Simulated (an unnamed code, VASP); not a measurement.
# Ag in VASP and in the unnamed code

```
CELL_PARAMETERS angstrom
0.00000 2.07375 2.04310
2.07375 0.00000 2.04310
2.07375 2.07375 0.00000
ATOMIC_POSITIONS crystal
Ag 0.00000 0.00000 0.00000
```

Change from the starting cell: strain +0.015 along x and y, +0.000 along z, atoms carried along.

Alike in both runs: task single point; functional PBE; k mesh 20 × 20 × 20; occupations gaussian, width 0.15 eV; no spin polarisation.

|  | VASP | unnamed code |
| --- | --- | --- |
| version | VASP 6.6.1 | unnamed code |
| potentials or method | VASP PAW PBE potentials, release 64 (Ag) | scalar-relativistic, plane waves, PAW |
| plane-wave cutoff (eV) | 520 | 420 |
| valence electrons in the cell | 11 | 19 |

|  | VASP | unnamed code | unnamed code less VASP |
| --- | --- | --- | --- |
| gap on the k mesh at the Fermi level (eV) | none | none | - |
| pressure (GPa) | 1.4 | 1.4 | +0.07 |
| traceless stress, the component that is largest in VASP (GPa) | 0.33 | 0.33 | +0.002 |

A gap of «none» marks a metal or a gap that the smearing closes. With one functional, cell and mesh, what is left measures potentials, basis and numerics. VASP's potentials hold 11 valence electrons a cell and the unnamed code's 19, so a difference there can come from the potentials and not from the codes.

Cost of the runs:

|  | VASP | unnamed code |
| --- | --- | --- |
| wall time | not given | 7.3 s |
| run on | 1 core | 1 thread |
| processor | Intel Xeon 6975P-C (Granite Rapids) | Intel Xeon Platinum 8259CL (Skylake/Cascade Lake) |
| launch command | `mpirun -np 1 vasp_std > vasp.out` | `dft run input.yaml --threads 1 --pin off --max-ram 2560MiB --backend cpu --events-out ev --progress --plain --runs-dir out` |

Each run was timed once on a shared host, so it is rough. A run may also have computed things that aren't shown. The unnamed code was a development build. These times show the scale of the cost.
